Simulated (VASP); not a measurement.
Set up this calculation in VASP 6.6.1, as the native input.

- Task: single point
- Functional: PBE
- Potentials or basis: VASP PAW PBE potentials, release 64 (Ta_sv_GW, N)
- Cutoff: 700 eV
- k mesh: 18 × 18 × 18
- Occupations: gaussian, width 0.15 eV
- Spin: no spin polarisation
- Dipole correction: no
- Further INCAR settings: ALGO = Normal; EDIFF = 1e-06; NBANDS = 16

The structure of TaN lies in POSCAR:

```
TaN
1.0
   -0.3312168385      2.2081122570      2.1787443640
    1.8768954184      0.0000000000      1.8475275254
    2.2081122570      2.2081122570     -0.3312168385
Ta N
1 1
Direct
    0.5000000000      0.5000000000      0.5000000000
    0.0000000000      0.0000000000      0.0000000000
```

This cell differs from its parent crystal: engineering shear strain xz -0.3000, normal strain along z -0.0133.

The input as run:

INCAR

```
SYSTEM = TaN
  PREC = Accurate
  ENCUT = 700
  EDIFF = 1E-6
  ISMEAR = 0
  SIGMA = 0.15
  LREAL = .False.
  LASPH = .True.
  NELM = 120
  ALGO = Normal
  ISIF = 2
  LWAVE = .False.
  LCHARG = .False.
  GGA = PE
  NBANDS = 16
  GGA_COMPAT = .False.
```

KPOINTS

```
Automatic mesh
0
Gamma
  18 18 18
  0 0 0
```

Potentials or basis: VASP PAW PBE potentials, release 64 (Ta_sv_GW, N).

Launch:

```bash
$ cat potpaw_PBE.64/Ta_sv_GW/POTCAR potpaw_PBE.64/N/POTCAR > POTCAR
$ mpirun -np 1 vasp_std > vasp.out
```

It gave:

```
Pressure               : 15.2 GPa
Band gap on the k mesh : zero (bands 9 and 10 overlap by 3.86 eV)
```

Caveat: the cell differs from its parent crystal (engineering shear strain xz -0.3000, normal strain along z -0.0133); the stress differs along the axes, from -6 to 29 GPa; spin-orbit coupling is left out, which moves the levels of the heavy elements.

Run time: 9.1 min on 1 thread of Intel(R) Xeon(R) Platinum 8488C (Sapphire Rapids), with other jobs on the host, peak memory 0.9 GiB.
